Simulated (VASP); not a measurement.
Set up this calculation in VASP 6.6.1, as the native input.

```
Task                   : relaxation of cell and atoms
Functional             : PBE
Potentials or basis    : VASP PAW PBE potentials, release 64 (P, N)
Cutoff                 : 600 eV
k mesh                 : 6 × 6 × 6
Occupations            : gaussian, width 0.02 eV
Spin                   : no spin polarisation
Dipole correction      : no
Further INCAR settings : ALGO = Normal; EDIFF = 1e-06; IBRION = 2; EDIFFG = -0.01; NSW = 100; ISIF = 3
```

The structure of P3N lies in POSCAR:

```
P3N
1.0
    5.8363268630      0.0000000000      0.0000000000
   -2.9181634315      5.0544073282      0.0000000000
    0.0000000000      0.0000000000      4.8963333660
P N
3 1
Direct
    0.7867007232      0.7867007232      0.8264387638
    0.2132992768      0.0000000000      0.8264387638
    0.0000000000      0.2132992768      0.8264387638
    0.0000000000      0.0000000000      0.1011741227
```

The cell was generated, and may not be a known phase.

These files were run (other wordings do the same):

INCAR

```
SYSTEM = P3N
  ALGO = Normal
  EDIFF = 1E-6
  EDIFFG = -0.01
  ENCUT = 600
  GGA = PE
  IBRION = 2
  ISIF = 3
  ISMEAR = 0
  LASPH = .True.
  LCHARG = .False.
  LREAL = .False.
  LWAVE = .False.
  NELM = 60
  NSW = 100
  PREC = Accurate
  SIGMA = 0.02
```

KPOINTS

```
k-points
0
Gamma
  6 6 6
  0 0 0
```

Potentials or basis: VASP PAW PBE potentials, release 64 (P, N).

Run with:

```sh
$ cat potpaw_PBE.64/P/POTCAR potpaw_PBE.64/N/POTCAR > POTCAR
$ mpirun -np 1 vasp_std > vasp.out
```

Results of the run:

The relaxed volume is 37.55 Å³/atom, the relaxed cell is a = 5.960 Å, b = 5.960 Å, c = 4.882 Å, α = 90.00°, β = 90.00°, γ = 120.00° and the space group after relaxing (to 0.1 Å) is P31m (No. 157). The energy gained by relaxing is 0.6 meV/atom. The ionic steps are 20 and the pressure after relaxing is 0.0 GPa. The largest force after relaxing is 0.009 eV/Å and the band gap on the k mesh is 3.25 eV (least direct gap 3.46 eV).

Caveat: this functional lacks dispersion, which holds the molecules together, so the pressure and a relaxed volume are unreliable; this functional lacks dispersion, which binds layers or chains, so the pressure and a relaxed spacing across them are unreliable.

It took 11 min on 1 thread of Intel(R) Xeon(R) Platinum 8259CL CPU @ 2.50GHz (Skylake/Cascade Lake), with other jobs on the host, peak memory 0.33 GiB.
